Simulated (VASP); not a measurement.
# Ti16C (a cell with a defect) in VASP: single point with PBE

Aim: the single point of Ti16C (a cell with a defect) with PBE.

Everything below comes from runs of VASP 6.6.1. Logs are shortened: lines on timing, memory, paths and dates and some standing lists are left out, and cuts for length are marked.

## (1) The cell of the first run

The cell holds a defect, 17 atoms: a = 7.122 Å, b = 7.122 Å, c = 7.122 Å, α = 109.47°, β = 109.47°, γ = 109.47°.

## (2) Single point, PBE

The input, INCAR:

```
ALGO = Normal
EDIFF = 1E-6
ENCUT = 640
GGA = PE
GGA_COMPAT = False
ISIF = 2
ISMEAR = 0
KPAR = 8
LASPH = True
LCHARG = True
LREAL = False
LVHAR = True
LWAVE = False
NBANDS = 112
NELM = 120
PREC = Accurate
SIGMA = 0.1
```

The input, KPOINTS:

```
Automatic mesh
0
Gamma
  4 4 4
  0.5 0.5 0.5
```

The input, POSCAR:

```
Ti16C
1.0
   -4.1120350457     -4.1120350457     -4.1120350457
   -4.1120350457      4.1120350457      4.1120350457
    4.1120350457      4.1120350457     -4.1120350457
Ti C
16 1
Direct
    0.7552846621     -0.0001770413      0.2553100809
    0.5000143426      0.0000744157      0.4999802962
    0.2444219198     -0.0001533304      0.7444430716
    0.7499994445      0.4999800530      0.7499436327
    0.7555897422      0.2554444426      0.0000029183
    0.4999813905      0.2553995743      0.2555539990
    0.2499813325      0.2499709970      0.4999426019
   -0.0000367215      0.2499429087      0.7499780439
    0.0000004864      0.0000614051     -0.0000027967
    0.7500332477      0.7500198723      0.5000531311
    0.4999779859      0.7445100701      0.7446885705
    0.5000256508      0.5001006745     -0.0000049854
    0.2499869258      0.4999658264      0.2500234041
    0.0000303986      0.5000881503      0.5000132482
    0.2447122869      0.7445488586      0.0000032830
    0.0000521640      0.7500288703      0.2500527083
    0.5000261372      0.0002157083     -0.0000060797
```

Potentials or basis: VASP PAW PBE potentials, release 64 (Ti_sv, C).

Launch:

```
cat potpaw_PBE.64/Ti_sv/POTCAR potpaw_PBE.64/C/POTCAR > POTCAR
mpirun -np 8 vasp_std > vasp.out
```

OUTCAR:

```text
EDIFF = 1E-6
   ENCUT = 640
   GGA = PE
   ISIF = 2
   ISMEAR = 0
   LASPH = True
   LREAL = False
   NELM = 120
   PREC = Accurate

 ion  position               nearest neighbor table
   1  0.755  1.000  0.255-  17 2.10  10 2.88  16 2.88   8 2.88   7 2.88  12 2.91   2 2.91   9 2.91
                            14 2.91
   2  0.500  0.000  0.500-   6 2.91   4 2.91   7 2.91   8 2.91  16 2.91   1 2.91  15 2.91  10 2.91
                             5 2.91  13 2.91   3 2.91  11 2.91
   3  0.244  1.000  0.744-  17 2.10  10 2.88  16 2.88   8 2.88   7 2.88  14 2.91   9 2.91   2 2.91
                            12 2.91
   4  0.750  0.500  0.750-   6 2.88  11 2.88   5 2.88  15 2.88   2 2.91  10 2.91  14 2.91   8 2.91
                             7 2.91  12 2.91   9 2.91  16 2.91
   5  0.756  0.255  0.000-  17 2.10  13 2.88   8 2.88  16 2.88   4 2.88   9 2.91  14 2.91   2 2.91
                            12 2.91
   6  0.500  0.255  0.256-  17 2.10   7 2.88   4 2.88  13 2.88  10 2.88   2 2.91   9 2.91  14 2.91
                            12 2.91
   7  0.250  0.250  0.500-   6 2.88  11 2.88   3 2.88   1 2.88  13 2.91   2 2.91  16 2.91   9 2.91
                             4 2.91  12 2.91   8 2.91  14 2.91
   8  1.000  0.250  0.750-   5 2.88   3 2.88  15 2.88   1 2.88   9 2.91  10 2.91   2 2.91   4 2.91
                            13 2.91   7 2.91  12 2.91  14 2.91
   9  0.000  0.000  1.000-   5 2.91   8 2.91  13 2.91  10 2.91   7 2.91   3 2.91   6 2.91  11 2.91
                             4 2.91   1 2.91  16 2.91  15 2.91
  10  0.750  0.750  0.500-   3 2.88   1 2.88   6 2.88  11 2.88   8 2.91  14 2.91   4 2.91   9 2.91
                            16 2.91  13 2.91  12 2.91   2 2.91
  11  0.500  0.745  0.745-  17 2.10   7 2.88   4 2.88  13 2.88  10 2.88  12 2.91  14 2.91   9 2.91
                             2 2.91
  12  0.500  0.500  1.000-  11 2.91   1 2.91  15 2.91   4 2.91  16 2.91   7 2.91  10 2.91   8 2.91
                            13 2.91   5 2.91   3 2.91   6 2.91
  13  0.250  0.500  0.250-   5 2.88   6 2.88  15 2.88  11 2.88   9 2.91   7 2.91  14 2.91  16 2.91
                             8 2.91  10 2.91  12 2.91   2 2.91
  14  0.000  0.500  0.500-   3 2.91  16 2.91  10 2.91  13 2.91   4 2.91  11 2.91  15 2.91   7 2.91
                             5 2.91   6 2.91   8 2.91   1 2.91
  15  0.245  0.745  0.000-  17 2.10  13 2.88   8 2.88  16 2.88   4 2.88  12 2.91   2 2.91  14 2.91
                             9 2.91
  16  0.000  0.750  0.250-   3 2.88   1 2.88   5 2.88  15 2.88  14 2.91   7 2.91   2 2.91  13 2.91
                            10 2.91  12 2.91   9 2.91   4 2.91
  17  0.500  0.000  1.000-   5 2.10   3 2.10   6 2.10  11 2.10   1 2.10  15 2.10

  LATTYP: Found a body centered cubic cell.
 ALAT       =     8.2240700914

  Lattice vectors:

 A1 = (  -4.1120350457,  -4.1120350457,  -4.1120350457)
 A2 = (  -4.1120350457,   4.1120350457,   4.1120350457)
 A3 = (   4.1120350457,   4.1120350457,  -4.1120350457)

Analysis of symmetry for initial positions (statically):
=====================================================================
 Subroutine PRICEL returns:
[... 169 lines left out ...]
   EFERMI_NEDOS =   21; number of points for ismear=-14 and -15
   IALGO  =     38    algorithm
   IMIX   =      4    mixing-type and parameters
     AMIX     =   0.40;   BMIX     =  1.00
     AMIX_MAG =   1.60;   BMIX_MAG =  1.00
  volume/ion in A,a.u.               =      16.36       110.40
  Fermi-wavevector in a.u.,A,eV,Ry     =   1.456856  2.753059 28.877417  2.122430
  Thomas-Fermi vector in A             =   2.573726
   LORBIT       =      0    0 simple, 1 ext, 2 COOP (PROOUT), +10 PAW based schemes
   GGA     = PE    functional components
   LHFCALC =     F    Hartree Fock is set to
   AEXX    =    0.0000 exact exchange contribution
   IVDW    =     0    specifies the selected vdW correction
   LEPSILON=     F    determine dielectric tensor
   LRPA    =     F    only Hartree local field effects (RPA)
 non-spin polarized calculation
 Gauss-broadening in eV      SIGMA  =   0.10
  energy-cutoff  :      640.00
  volume of cell :      278.12
 maximum number of plane-waves:     10228
   NGX = 29   NGY = 29   NGZ = 29

 number of electron     196.0000019 magnetization

 Free energy of the ion-electron system (eV)
  ---------------------------------------------------
  ext. energy  EPLUGINS =         0.00000000
  ---------------------------------------------------
  free energy    TOTEN  =      -135.21119124 eV

  energy without entropy =     -135.06932626  energy(sigma->0) =     -135.14025875

 E-fermi :   8.3595     XC(G=0): -11.6278

 val. band max:        8.3419643091   @ k =   0.3750   0.1250  -0.1250
 cond. band min:       8.3768512411   @ k =   0.1250  -0.1250   0.1250
 fundamental gap:      0.0348869320
 Fermi energy:         8.3594652118

 k-point     1 :       0.1250    0.1250    0.1250
  band No.  band energies     occupation
      1     -48.2732      2.00000
      2     -48.2114      2.00000
      3     -48.2112      2.00000
      4     -48.2021      2.00000
      5     -48.1738      2.00000
      6     -48.1737      2.00000
[... 2701 lines left out ...]
    109       9.2235      0.00000
    110       9.3262      0.00000

 [... further k-points ...]

 [bands above 110 left out]

------------------------ aborting loop because EDIFF is reached ----------------------------------------

  FORCE on cell =-STRESS in cart. coord.  units (eV):
  Direction    XX          YY          ZZ          XY          YZ          ZX
  --------------------------------------------------------------------------------------
  -------------------------------------------------------------------------------------
  Total        4.2846673      4.2889556      4.2890984     -0.0000637      0.0003358     -0.0001163
  in kB       24.6829620     24.7076661     24.7084886     -0.0003670      0.0019346     -0.0006699
  external PRESSURE =      24.6997055 kB  Pullay stress =       0.0000000 kB

 VOLUME and BASIS-vectors are now :
 -----------------------------------------------------------------------------
  energy-cutoff  :      640.00
  volume of cell :      278.12
      direct lattice vectors                 reciprocal lattice vectors
    -4.112035046 -4.112035046 -4.112035046    -0.121594294  0.000000000 -0.121594294
    -4.112035046  4.112035046  4.112035046    -0.121594294  0.121594294  0.000000000
     4.112035046  4.112035046 -4.112035046     0.000000000  0.121594294 -0.121594294

 POSITION                                       TOTAL-FORCE (eV/Angst)
 -----------------------------------------------------------------------------------
     -6.16722      2.05539     -0.04429        -0.002733      0.002193     -0.021455
     -0.00045      0.00017     -4.11171         0.002869     -0.001090     -0.002217
     -2.05530      6.16751      0.04516        -0.002630      0.001519      0.020851
     -2.05617      2.05571     -4.11188         0.000503      0.001500     -0.001704
     -4.15740     -2.05660     -2.05663        -0.020416      0.001808      0.001973
     -2.05531      0.04512     -2.05658        -0.002523      0.020781      0.001617
[... 9 lines left out ...]
     -2.05613      4.11216      2.05570         0.000234     -0.001536      0.001590
      2.05500      2.05677     -6.16725         0.000394     -0.000981     -0.000945
 -----------------------------------------------------------------------------------
    total drift:                                0.000035      0.000011      0.000029

  FREE ENERGIE OF THE ION-ELECTRON SYSTEM (eV)
  ---------------------------------------------------
  free  energy   TOTEN  =      -135.2111912449 eV

  energy  without entropy=     -135.0693262609  energy(sigma->0) =     -135.14025875
```

Run time: 7.7 min. Hardware: 8 MPI ranks of Intel Xeon Platinum 8375C at 2.90GHz (Ice Lake), shared host; peak memory 1.1 GiB.

What came out:

| Quantity | Value |
| --- | --- |
| Free energy | -135.2112 eV |
| Pressure | 2.5 GPa |
| Largest force | 0.022 eV/Å |
| Band gap on the k mesh | zero (bands 98 and 99 overlap by 0.38 eV) |

Forces in eV/Å, atoms in the order of the input:
```
Ti  -0.003  0.002 -0.021
Ti   0.003 -0.001 -0.002
Ti  -0.003  0.002  0.021
Ti   0.001  0.002 -0.002
Ti  -0.020  0.002  0.002
Ti  -0.003  0.021  0.002
Ti   0.001  0.002 -0.001
Ti  -0.002  0.000  0.000
Ti   0.002 -0.002 -0.002
Ti   0.001 -0.001  0.002
Ti  -0.003 -0.021  0.002
Ti   0.003 -0.002 -0.002
Ti  -0.002  0.000  0.000
Ti   0.003 -0.002 -0.001
Ti   0.022  0.002  0.002
Ti   0.000 -0.002  0.002
C    0.000 -0.001 -0.001
```

The gap in the log of VASP goes by the Fermi energy; the results here count the filled bands.